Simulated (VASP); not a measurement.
ZrB2:

```xyz
3
Lattice="3.1700 0.0000 0.0000 -1.5850 2.7453 0.0000 0.0000 0.0000 3.5330" Properties=species:S:1:pos:R:3 pbc="T T T"
Zr    0.0000    0.0000    0.0000
B     0.0000    1.8302    1.7665
B     1.5850    0.9151    1.7665
```

Base run:

* Program: VASP 6.6.1
* Functional: PBEsol
* Potentials or basis: VASP PAW PBE potentials, release 64 (Zr_sv, B)
* Cutoff: 500 eV
* k mesh: 11 × 11 × 9
* Occupations: methfessel-paxton, width 0.1 eV
* Spin: no spin polarisation

Its results: band gap on the k mesh zero (bands 9 and 10 overlap by 1.23 eV); pressure -3.8 GPa.

Problem. The run is repeated on the same cell with these changes: functional from PBEsol to PBE. What comes out?

Solution. Band gap on the k mesh zero (bands 9 and 10 overlap by 1.23 eV); pressure 0.9 GPa.

PBE binds less tightly than PBEsol, so the same cell stands under more pressure.

Caveats: the cell stands under tension (at least some runs); the PAW data sets were made with another functional, which shifts forces and pressure a little (at least some runs).

Wall times with 3 atoms in the input: PBE single point, 34 s; PBEsol single point, 35 s. They ran on one MPI rank of AMD EPYC 7R13 (Zen 3). Launch command: `mpirun -np 1 vasp_std > vasp.out`. Each time covers all that its run computed. The hosts were shared with other jobs, which can slow a run.
